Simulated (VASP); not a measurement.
# CF4 in VASP: notebook, part 2 of 2

VASP 6.6.1. The steps go on from the part before.

## (3) Relaxation of the atoms, LDA

INCAR

```
SYSTEM = CF4
  PREC = Accurate
  ENCUT = 520
  EDIFF = 1E-6
  ISMEAR = -1
  SIGMA = 0.05
  LREAL = Auto
  LASPH = .True.
  NELM = 100
  ALGO = Normal
  ISIF = 2
  LWAVE = .False.
  LCHARG = .False.
  IBRION = 2
  NSW = 35
  EDIFFG = -0.3
  LUSENCCL = .False.
```

KPOINTS

```
regular mesh
0
Gamma
  1 1 1
  0 0 0
```

POSCAR

```
CF4
1.0
    8.9958830000      0.0000000000      0.0000000000
    0.0000000000      8.9958830000      0.0000000000
    0.0000000000      0.0000000000      8.9958830000
C F
8 32
Direct
    0.3263810000      0.1228281000      0.5327312000
    0.3380457000      0.5130178000      0.9016881000
    0.8877797000      0.5129617000      0.8673295000
    0.0115138000      0.7545556000      0.4220843000
    0.6724488000      0.3608199000      0.2384594000
    0.5385818000      0.8377062000      0.2887704000
    0.1703901000      0.1188372000      0.9112598000
    0.7241219000      0.9504390000      0.7660360000
    0.4221533000      0.1940709000      0.6198252000
    0.3047161000     -0.0137726000      0.5847321000
    0.1978852000      0.1957554000      0.5308144000
    0.3807694000      0.1152589000      0.3955530000
    0.2319867000      0.6044420000      0.9488720000
    0.4179872000      0.4666492000      1.0169814000
    0.2765031000      0.3967148000      0.8344619000
    0.4257059000      0.5842650000      0.8064371000
    0.9280373000      0.6456385000      0.9184120000
    0.9810583000      0.4102438000      0.9181368000
    0.7507498000      0.4820432000      0.9131560000
    0.8912735000      0.5139214000      0.7196132000
    0.1206977000      0.8310461000      0.4858129000
    0.0667754000      0.6710677000      0.3134144000
   -0.0531749000      0.6678727000      0.5227555000
   -0.0882429000      0.8482361000      0.3663546000
    0.5456380000      0.4205575000      0.2851891000
    0.7180178000      0.2595094000      0.3358909000
    0.6512096000      0.2967109000      0.1070358000
    0.7749298000      0.4665016000      0.2257219000
    0.5246474000      0.7183571000      0.2027770000
    0.6156790000      0.8024789000      0.4098005000
    0.6094163000      0.9439674000      0.2144451000
    0.4045844000      0.8860213000      0.3280589000
    0.2608013000      0.2053674000      0.9898192000
    0.0905632000      0.0348741000      1.0029719000
    0.0799262000      0.2029070000      0.8301316000
    0.2502697000      0.0322002000      0.8221166000
    0.7564598000      1.0432995000      0.8763285000
    0.5793463000      0.9209172000      0.7673544000
    0.7605395000      1.0126059000      0.6370311000
    0.8001418000      0.8249334000      0.7834301000
```

Potentials or basis: VASP PAW LDA potentials, release 64 (C, F).

Run with:

```bash
$ cat potpaw_LDA.64/C/POTCAR potpaw_LDA.64/F/POTCAR > POTCAR
$ mpirun -np 1 vasp_gam > vasp.out
```

Run time: 3.1 min. Hardware: 1 × NVIDIA H100 80GB with 1 thread of AMD EPYC 7R13 (Zen 3), shared host; peak memory 1.6 GiB.

Results (log left out):

- Free energy: -227.1110 eV
- Energy gained by relaxing: 20.0 meV/atom
- Ionic steps: 15
- Pressure after relaxing: -0.2 GPa
- Largest force after relaxing: 0.225 eV/Å
- Band gap on the k mesh: 8.71 eV

Forces on the atoms (eV/Å):
```
C    0.000  0.132  0.080
C   -0.063  0.135 -0.035
C    0.024 -0.047  0.013
C    0.211  0.074  0.023
C    0.080  0.010  0.097
C   -0.054 -0.036 -0.009
C    0.020  0.030  0.065
C   -0.071  0.094 -0.075
F    0.023 -0.041 -0.014
F    0.056  0.078  0.150
F    0.013 -0.073 -0.021
F    0.071  0.043 -0.104
F    0.102 -0.098  0.092
F   -0.030  0.116  0.030
F   -0.034 -0.026 -0.136
F    0.085 -0.012  0.013
F    0.093  0.025  0.101
F   -0.017 -0.059  0.135
F   -0.050  0.045 -0.094
F   -0.053 -0.016  0.104
F   -0.134 -0.084 -0.084
F   -0.019 -0.006 -0.044
F   -0.092 -0.031 -0.010
F   -0.065  0.067 -0.077
F   -0.027 -0.007  0.012
F   -0.013  0.002  0.000
F   -0.013 -0.077 -0.021
F   -0.042 -0.042  0.013
F    0.053 -0.016 -0.104
F    0.027  0.130 -0.076
F    0.111 -0.067  0.107
F   -0.117 -0.062 -0.057
F   -0.035 -0.097  0.063
F   -0.022  0.004  0.068
F   -0.002 -0.152 -0.102
F    0.046  0.003 -0.031
F   -0.015  0.011 -0.019
F   -0.009  0.042 -0.004
F   -0.048  0.041  0.007
F    0.011 -0.032 -0.059
```

Stress tensor (GPa, compression positive):
```
-0.32 -0.06 -0.06
-0.06 -0.16 -0.08
-0.06 -0.08 -0.18
```

The path:
```
step  energy change (eV)  largest force (eV/Å)  pressure (GPa)
   1              0.0000                1.2204            0.22
   2             -0.1198                1.3070            1.84
   3             -0.1436                0.8484            1.34
   4             -0.2838                0.6230            0.85
   5             -0.3065                1.0900            0.57
   6             -0.4087                0.5461           -0.10
   7             -0.4375                0.7335           -0.69
   8             -0.5371                0.5435           -0.47
   9             -0.6375                0.5419            0.03
  10             -0.7026                0.4047           -0.01
  11             -0.7064                0.6669           -0.02
  12             -0.7577                0.5457           -0.19
  13             -0.7840                0.3662           -0.54
  14             -0.7868                0.3840           -0.46
  15             -0.8003                0.2249           -0.22
```

Final structure:
```yaml
crystal:
  lattice:
    - [8.99588, 0.00000, 0.00000]
    - [0.00000, 8.99588, 0.00000]
    - [0.00000, 0.00000, 8.99588]
  atoms:
    - { symbol: C, position: [0.33202, 0.13545, 0.53018] }
    - { symbol: C, position: [0.34190, 0.52341, 0.89529] }
    - { symbol: C, position: [0.88440, 0.51497, 0.87714] }
    - { symbol: C, position: [0.00858, 0.75496, 0.41513] }
    - { symbol: C, position: [0.67188, 0.35793, 0.24075] }
    - { symbol: C, position: [0.54037, 0.82652, 0.28379] }
    - { symbol: C, position: [0.16912, 0.10226, 0.92377] }
    - { symbol: C, position: [0.72040, 0.95543, 0.76234] }
    - { symbol: F, position: [0.42112, 0.20083, 0.62858] }
    - { symbol: F, position: [0.32755, 0.99074, 0.55602] }
    - { symbol: F, position: [0.19662, 0.19314, 0.54188] }
    - { symbol: F, position: [0.38367, 0.15936, 0.39403] }
    - { symbol: F, position: [0.23552, 0.61266, 0.94653] }
    - { symbol: F, position: [0.41480, 0.46118, 0.00739] }
    - { symbol: F, position: [0.28072, 0.41784, 0.81258] }
    - { symbol: F, position: [0.43519, 0.60273, 0.81294] }
    - { symbol: F, position: [0.92827, 0.64691, 0.92511] }
    - { symbol: F, position: [0.97004, 0.41096, 0.93705] }
    - { symbol: F, position: [0.74401, 0.49223, 0.91683] }
    - { symbol: F, position: [0.89596, 0.50838, 0.73014] }
    - { symbol: F, position: [0.11823, 0.82915, 0.48152] }
    - { symbol: F, position: [0.06466, 0.67128, 0.30731] }
    - { symbol: F, position: [0.94120, 0.66948, 0.51409] }
    - { symbol: F, position: [0.91221, 0.85092, 0.35850] }
    - { symbol: F, position: [0.54556, 0.41787, 0.28746] }
    - { symbol: F, position: [0.71895, 0.25897, 0.33982] }
    - { symbol: F, position: [0.65042, 0.29131, 0.11127] }
    - { symbol: F, position: [0.77409, 0.46421, 0.22571] }
    - { symbol: F, position: [0.54609, 0.70880, 0.19489] }
    - { symbol: F, position: [0.61325, 0.79625, 0.40880] }
    - { symbol: F, position: [0.60045, 0.94297, 0.21563] }
    - { symbol: F, position: [0.39974, 0.85672, 0.31551] }
    - { symbol: F, position: [0.24891, 0.19225, 0.00967] }
    - { symbol: F, position: [0.07826, 0.02121, 0.00704] }
    - { symbol: F, position: [0.09014, 0.18275, 0.82901] }
    - { symbol: F, position: [0.25977, 0.01243, 0.84946] }
    - { symbol: F, position: [0.75502, 0.04548, 0.87410] }
    - { symbol: F, position: [0.57573, 0.92611, 0.76515] }
    - { symbol: F, position: [0.75543, 0.01995, 0.63406] }
    - { symbol: F, position: [0.79605, 0.82979, 0.77532] }
```

Levels at points of the mesh, in eV from the valence-band top:
```tsv
k point	band 124	band 125	band 126	band 127	band 128	band 129	band 130	band 131	band 132	band 133
(0.00, 0.00, 0.00)	-0.14	-0.10	-0.09	-0.08	0.00	8.71	10.58	10.63	10.64	10.84
```

Caveat: the k points lie up to 0.70 Å⁻¹ apart; the relaxation stopped at a loose force limit of 0.3 eV/Å, so its end isn't a converged minimum.
